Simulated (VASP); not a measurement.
Wanted: the native input for a VASP 6.6.1 run.

```
Task                   : single point
Functional             : PBE
Potentials or basis    : VASP PAW PBE potentials, release 64 (Mg, O)
Cutoff                 : 600 eV
k mesh                 : 6 × 6 × 6
Occupations            : gaussian, width 0.1 eV
Spin                   : no spin polarisation
Dipole correction      : no
Further INCAR settings : ALGO = Normal; EDIFF = 1e-06; NBANDS = 23
```

The structure of MgO2 lies in POSCAR:

```
MgO2
1.0
   -2.0093401352      2.0093401352      2.3807203008
    2.0093401352     -2.0093401352      2.3807203008
    2.0093401352      2.0093401352     -2.3807203008
Mg O
2 4
Direct
    0.2500000000      0.2500000000      0.0000000000
    0.7500000000      0.7500000000      0.0000000000
    0.1239132436      0.6239132436      0.7478264871
    0.6239132436      0.8760867564      0.5000000000
    0.8760867564      0.3760867564      0.2521735129
    0.3760867564      0.1239132436      0.5000000000
```

These files were run (other wordings do the same):

INCAR

```
SYSTEM = MgO2
PREC = Accurate
ENCUT = 600
EDIFF = 1E-6
ISMEAR = 0
SIGMA = 0.1
LREAL = .FALSE.
LASPH = .TRUE.
NELM = 120
ALGO = Normal
ISIF = 2
LWAVE = .FALSE.
LCHARG = .FALSE.
GGA = PE
NBANDS = 23
GGA_COMPAT = .FALSE.
```

KPOINTS

```
Automatic mesh
0
G
  6 6 6
  0 0 0
```

Potentials or basis: VASP PAW PBE potentials, release 64 (Mg, O).

Launch:

```sh
$ cat potpaw_PBE.64/Mg/POTCAR potpaw_PBE.64/O/POTCAR > POTCAR
$ mpirun -np 1 vasp_std > vasp.out
```

It gave:

```json
{
  "Pressure": "93.3 GPa",
  "Largest force": "0.231 eV/Å",
  "Band gap on the k mesh": "3.78 eV, indirect (least direct gap 4.70 eV)"
}
```

It took 59 s on 1 thread of AMD EPYC 7R13, on a shared host, peak memory 0.15 GiB.
